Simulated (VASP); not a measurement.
Be5Te2, 7 atoms in the cell. It takes space group P6/mmm (No. 191, hexagonal). Conventional cell: a = 3.821 Å, b = 3.821 Å, c = 8.622 Å, α = 90.00°, β = 90.00°, γ = 120.00°. Within 2.9 Å of Be (site symmetry 6/mmm) lie 6 Be at 2.21 Å and 2 Te at 2.58 Å. Be (site symmetry -6m2) has 3 Be at 2.21 Å and 6 Te at 2.80 Å within 2.9 Å. Within 2.9 Å of Be (site symmetry -6m2) lie 6 Be at 2.21 Å. Te (site symmetry 6mm) has 13 Be at 2.58 to 3.39 Å and 1 Te at 3.46 Å within 3.5 Å. The cell was generated, and may not be a known phase.

- Program: VASP 6.6.1
- Task: single point
- Functional: PBE
- Potentials or basis: VASP PAW PBE potentials, release 64 (Be, Te)
- Cutoff: 600 eV
- k mesh: 5 × 5 × 2
- Occupations: gaussian, width 0.2 eV
- Spin: no spin polarisation
- Dipole correction: no
- Further INCAR settings: ALGO = Normal; EDIFF = 1e-06; NBANDS = 20

Potentials or basis: VASP PAW PBE potentials, release 64 (Be, Te).

The run is started by

```bash
$ cat potpaw_PBE.64/Be/POTCAR potpaw_PBE.64/Te/POTCAR > POTCAR
$ mpirun -np 1 vasp_std > vasp.out
```

Hardware: 1 thread of Intel Xeon 8481C, with other jobs on the host.

Problem. Estimate the wall time of this run.

Solution. It took 34 s on 1 thread of Intel Xeon 8481C (shared host), peak memory 0.25 GiB. Counts: scf iterations 13, k points 10.
